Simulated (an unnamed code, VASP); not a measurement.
Si2Ni: VASP beside the unnamed code

```
Si Ni
1.0
     0.00000    2.72412    2.72412
     2.72412    0.00000    2.72412
     2.72412    2.72412    0.00000
Si Ni
2 1
Direct
  0.25000 0.25000 0.25000
  0.75000 0.75000 0.75000
  0.00000 0.00000 0.00000
```

Alike in both runs: task relaxation of cell and atoms; functional r2SCAN; k mesh 14 × 14 × 14; occupations gaussian, width 0.1 eV; no spin polarisation.

|  | VASP | unnamed code |
| --- | --- | --- |
| version | VASP 6.6.1 | unnamed code |
| potentials or method | VASP PAW PBE potentials, release 64 (Si, Ni) | scalar-relativistic, plane waves, PAW |
| plane-wave cutoff (eV) | 660 | 500 |
| valence electrons in the cell | 18 | 26 |

The unnamed code gave:

* gap on the k mesh at the Fermi level, each at its own relaxed structure (eV): none
* relaxed volume (Å³/atom): 13.02
* relaxed length of the cell vector where the two differ most in proportion (Å): 3.809

Task: What did VASP give for the same quantities?

Result: gap on the k mesh at the Fermi level, each at its own relaxed structure (eV): none; relaxed volume (Å³/atom): 13.00; relaxed length of the cell vector where the two differ most in proportion (Å): 3.807.

VASP's potentials were made for PBE, not for r2SCAN. A gap of «none» marks a metal or a gap that the smearing closes. VASP's potentials hold 18 valence electrons a cell and the unnamed code's 26, so a difference there can come from the potentials and not from the codes.

Time and hardware:

|  | VASP | unnamed code |
| --- | --- | --- |
| wall time | not given | 41 s |
| run on | 1 core | 1 thread |
| processor | virtual AMD Turin | Intel Xeon Platinum 8259CL (Skylake/Cascade Lake) |
| launch command | `mpirun -np 1 vasp_std > vasp.out` | `dft run input.yaml --threads 1 --pin off --max-ram 2560MiB --backend cpu --events-out ev --progress --plain --runs-dir out` |

Each time is that of a single run on a host shared with other jobs, which can slow it. The unnamed code's time covers its whole relaxation, of 5 steps. The unnamed code was a development build.
